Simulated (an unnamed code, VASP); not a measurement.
One calculation of TeW, two programs

Contents of INCAR:

```
SYSTEM = TeW
  ALGO = Normal
  EDIFF = 1E-6
  ENCUT = 520
  GGA = PS
  ISIF = 2
  ISMEAR = 0
  ISPIN = 2
  LASPH = .True.
  LCHARG = .True.
  LELF = .True.
  LMAXMIX = 4
  LORBIT = 11
  LREAL = .False.
  LVHAR = .True.
  LWAVE = .False.
  MAGMOM = 0.05 0.05 0 0
  NBANDS = 32
  NELM = 150
  PREC = Accurate
  SIGMA = 0.05
```

The input KPOINTS:

```
k-points
0
Gamma
  8 8 6
  0 0 0
```

Contents of POSCAR:

```
TeW
1.0
    3.8619619243      0.0000000000      0.0000000000
    0.0000000000      3.8619619243      0.0000000000
    0.0000000000      0.0000000000      6.6888268217
W Te
2 2
Direct
    0.0000000000      0.0000000000      0.0000000000
    0.5000000000      0.5000000000      0.0000000000
    0.5000000000      0.0000000000      0.2911259519
    0.0000000000      0.5000000000      0.7088740481
```

Input for the unnamed code:

```yaml
crystal:
  lattice:
    - [3.8619619243, 0.0, 0.0]
    - [0.0, 3.8619619243, 0.0]
    - [0.0, 0.0, 6.6888268217]
  atoms:
    - { symbol: W, position: [0.0, 0.0, 0.0], spin: 0.05 }
    - { symbol: W, position: [0.5, 0.5, 0.0], spin: 0.05 }
    - { symbol: Te, position: [0.5, 0.0, 0.2911259519] }
    - { symbol: Te, position: [0.0, 0.5, 0.7088740481] }
basis:
  ecutwfc: 420
  ecutrho_ratio: 4
kpoints:
  mp_grid: { grid: [8, 8, 6] }
  band_path:
    path:
      - [[0.0, 0.0, 0.0], [0.0, 0.5, 0.0], [0.5, 0.5, 0.0], [0.0, 0.0, 0.0], [0.0, 0.0, 0.5], [0.0, 0.5, 0.5], [0.5, 0.5, 0.5], [0.0, 0.0, 0.5]]
      - [[0.0, 0.5, 0.0], [0.0, 0.5, 0.5]]
      - [[0.5, 0.5, 0.0], [0.5, 0.5, 0.5]]
    npoints: 14
hamiltonian:
  xc: pbesol
scf:
  occupations: { method: gaussian, width: 0.05 }
  lower_state_search: "off"
  n_extra_bands: 20
output:
  forces: true
  stress: true
  eigenvalues: true
  populations: true
  dos: { projected: true, de: 0.02, nscf_kmesh: { grid: [12, 12, 9] } }
  bader: false
magnetization:
  spin_polarized: true
checkpoint:
  read: start.run
  write: ck
  compress: false
  write_wavefunctions: false
  write_every: 100000
```

Alike in both runs: task single point; functional PBEsol; k mesh 8 × 8 × 6; occupations gaussian, width 0.05 eV; collinear spin.

```csv
,VASP,unnamed code
version,VASP 6.6.1,unnamed code
potentials or method,"VASP PAW PBE potentials, release 64 (W_sv, Te)","scalar-relativistic, plane waves, PAW"
plane-wave cutoff (eV),520,420
valence electrons in the cell,40,60
```

The unnamed code gave:

| Property | Result |
| --- | --- |
| gap on the k mesh at the Fermi level (eV) | none |
| pressure (GPa) | 0.0 |
| rms of the force components (eV/Å) | 0.001 |
| net moment per atom (μB) | 0.00 |

Q: What did VASP give for the same quantities?

A: gap on the k mesh at the Fermi level (eV): none; pressure (GPa): 0.3; rms of the force components (eV/Å): 0.020; net moment per atom (μB): 0.00.

VASP's potentials were made for PBE, not for PBEsol. Atom by atom the forces differ by 0.019 eV/Å (rms over components). A gap of «none» marks a metal or a gap that the smearing closes. With one functional, cell and mesh, what is left measures potentials, basis and numerics. VASP's potentials hold 40 valence electrons a cell and the unnamed code's 60, so a difference there can come from the potentials and not from the codes. The unnamed code's warnings: seeded moment not kept, stability check not made.

Spin-orbit coupling is off throughout.
